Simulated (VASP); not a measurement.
Set up this calculation in VASP 6.6.1, as the native input.

```
Task                   : relaxation of cell and atoms
Functional             : PBEsol
Potentials or basis    : VASP PAW PBE potentials, release 64 (Ag)
Cutoff                 : 500 eV
k mesh                 : 20 × 20 × 20
Occupations            : fermi-dirac, width 0.15 eV
Spin                   : no spin polarisation
Dipole correction      : no
Further INCAR settings : ALGO = Normal; EDIFF = 1e-07; IBRION = 2; EDIFFG = -0.001; NSW = 80; ISIF = 3
```

The structure of Ag lies in POSCAR:

```
Ag
1.0
    0.0000000000      2.0272056254      2.0272056254
    2.0272056254      0.0000000000      2.0272056254
    2.0272056254      2.0272056254      0.0000000000
Ag
1
Direct
    0.0000000000      0.0000000000      0.0000000000
```

These files were run (other wordings do the same):

INCAR

```
SYSTEM = Ag
  PREC = Accurate
  ENCUT = 500
  EDIFF = 1E-7
  ISMEAR = -1
  SIGMA = 0.15
  LREAL = .False.
  LASPH = .True.
  NELM = 120
  ALGO = Normal
  ISIF = 3
  LWAVE = .False.
  LCHARG = .False.
  GGA = PS
  IBRION = 2
  NSW = 80
  EDIFFG = -0.001
  GGA_COMPAT = .False.
  NELMIN = 4
```

KPOINTS

```
regular mesh
0
Gamma
  20 20 20
  0 0 0
```

Potentials or basis: VASP PAW PBE potentials, release 64 (Ag).

The run is started by

```sh
$ cat potpaw_PBE.64/Ag/POTCAR > POTCAR
$ mpirun -np 1 vasp_std > vasp.out
```

It gave:

| Quantity | Value |
| --- | --- |
| Relaxed volume | 16.64 Å³/atom |
| Relaxed cell | a = 2.865 Å, b = 2.865 Å, c = 2.865 Å, α = 60.00°, β = 60.00°, γ = 60.00° |
| Space group after relaxing (to 0.1 Å) | Fm-3m (No. 225) |
| Energy gained by relaxing | 0.0 meV/atom |
| Ionic steps | 3 |
| Pressure after relaxing | 0.0 GPa |
| Band gap on the k mesh | zero (an odd number of electrons rules out a gap without spin polarisation) |

Caveat: the PAW data sets were made with another functional, which shifts forces and pressure a little.

Wall time 54 s on 1 thread of Intel Xeon 8481C, on a shared host, peak memory 0.18 GiB.
